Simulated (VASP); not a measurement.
Runs of VASP 6.6.1 on Al2Ru. The structure is that of space group Fddd (No. 70), or close to it. The cells are those of the table. 

```tsv
cell	gap on the mesh (eV)	pressure (GPa)	largest force (eV/Å)
a = 5.630, b = 4.829, c = 4.508 Å, angles 74.1, 55.6, 50.4°, 6 atoms	(b)	10.0	0.28
a = 5.612, b = 4.852, c = 4.535 Å, angles 73.4, 55.9, 50.7°, 6 atoms	0.40	6.4	0.43
a = 5.707, b = 4.895, c = 4.570 Å, angles 74.1, 55.6, 50.4°, 6 atoms	0.43	1.4	0.36
a = 5.803, b = 4.940, c = 4.607 Å, angles 74.8, 55.2, 50.0°, 6 atoms	0.34	-2.8	0.28
a = 5.574, b = 4.818, c = 4.504 Å, angles 73.4, 55.9, 50.7°, 6 atoms	0.41	11.0	0.39
a = 5.669, b = 4.862, c = 4.539 Å, angles 74.1, 55.6, 50.4°, 6 atoms	0.44	5.5	0.32
a = 5.802, b = 4.870, c = 4.532 Å, angles 76.1, 54.6, 49.3°, 6 atoms	-	9.1	0.07
a = 5.687, b = 4.841, c = 4.514 Å, angles 74.8, 55.2, 50.0°, 6 atoms	0.38	9.4	0.17
a = 5.688, b = 4.917, c = 4.596 Å, angles 73.4, 55.9, 50.7°, 6 atoms	0.36	-1.4	0.52
a = 5.744, b = 4.855, c = 4.522 Å, angles 75.5, 54.9, 49.6°, 6 atoms	-	9.1	0.05
a = 5.784, b = 4.888, c = 4.553 Å, angles 75.5, 54.9, 49.6°, 6 atoms	-	4.6	0.09
a = 5.823, b = 4.921, c = 4.584 Å, angles 75.5, 54.9, 49.6°, 6 atoms	-	(a)	0.12
```

Alike in all rows: task single point; level LDA; potentials or basis VASP PAW LDA potentials, release 64 (Al, Ru_pv); no spin polarisation; k mesh 10 × 10 × 10; cutoff (eV) 520; smearing gaussian 0.03 eV.

Question: Estimate the missing entries.

Answer: (a) 0.5; (b) 0.46.

Caveats: the stress differs along the axes, from -8 to 19 GPa (at least some runs); the stress differs along the axes, from -16 to 19 GPa (at least some runs); the stress differs along the axes, from -15 to 10 GPa (at least some runs); the stress differs along the axes, from -14 to 3 GPa (at least some runs); the stress differs along the axes, from -13 to 24 GPa (at least some runs); the stress differs along the axes, from -12 to 15 GPa (at least some runs); the cell stands under pressure (at least some runs).

A k mesh can miss the band edges, and the runs leave out spin-orbit coupling on Ru.

Timing: 12 timed runs behind this (LDA single point; inputs of 6 atoms) needed 2.9 to 11 min of wall time each (median 5.9 min), on one MPI rank of various AMD EPYC and Intel Xeon processors. Launch command: `mpirun -np 1 vasp_std > vasp.out`. The hosts were shared with other jobs.
